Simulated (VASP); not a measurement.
In2SbAs:

```
As Sb In
1.0
     4.37618    0.00000    0.00000
    -2.18809    3.78988    0.00000
     0.00000    0.00000   14.29259
As Sb In
2 2 4
Cartesian
  2.1881 1.2633 0.0000
  0.0000 2.5266 10.7194
  2.1881 1.2633 7.1463
  0.0000 2.5266 3.5731
  2.1881 1.2633 11.6127
  2.1881 1.2633 4.4664
  0.0000 2.5266 8.0396
  0.0000 2.5266 0.8933
```

* Program: VASP 6.6.1
* Task: relaxation of cell and atoms
* Functional: PBE
* Potentials or basis: VASP PAW PBE potentials, release 64 (As, Sb, In_d)
* Cutoff: 500 eV
* k mesh: 6 × 6 × 2
* Occupations: fermi-dirac, width 0.02 eV
* Spin: no spin polarisation

At the start: pressure 6.4 GPa; volume 29.63 Å³/atom.

Q: Where does the relaxation end?

A: Over 17 steps the energy falls by 89.8 meV/atom and the volume is 33.04 Å³/atom (+11.5 %); space group P3m1 (No. 156, to 0.1 Å) before and after.

Step by step:
```csv
step,energy change (eV),largest force (eV/Å),pressure (GPa),volume (Å³)
1,0.0000,1.1913,6.36,237.05
2,-0.5144,0.4460,-1.87,279.72
3,-0.5832,0.6075,-0.22,267.27
4,-0.6164,0.4437,-0.15,266.48
5,-0.6722,0.4594,0.14,264.13
6,-0.6768,0.5934,0.28,263.25
7,-0.7017,0.3519,0.04,264.38
8,-0.7114,0.1546,-0.18,265.60
9,-0.7175,0.0491,-0.02,264.47
10,-0.7178,0.0345,0.02,264.20
11,-0.7180,0.0212,0.00,264.31
12,-0.7180,0.0218,-0.02,264.42
13,-0.7180,0.0192,-0.01,264.40
14,-0.7181,0.0078,0.00,264.32
15,-0.7181,0.0054,0.01,264.29
16,-0.7181,0.0050,0.01,264.28
17,-0.7181,0.0031,0.00,264.35
```

Final structure:
```
As Sb In
1.0
     4.53226    0.00000    0.00000
    -2.26613    3.92505    0.00000
     0.00000    0.00000   14.86028
As Sb In
2 2 4
Direct
  0.66667 0.33333 0.99408
  0.33333 0.66667 0.75788
  0.66667 0.33333 0.50565
  0.33333 0.66667 0.24200
  0.66667 0.33333 0.81219
  0.66667 0.33333 0.31317
  0.33333 0.66667 0.57758
  0.33333 0.66667 0.04746
```

Timing: the PBE cell relaxation behind this (8 atoms in its input) took 44 min on one MPI rank of virtual AMD Turin. The command was `mpirun -np 1 vasp_std > vasp.out`. The host was shared, so the time is rough.
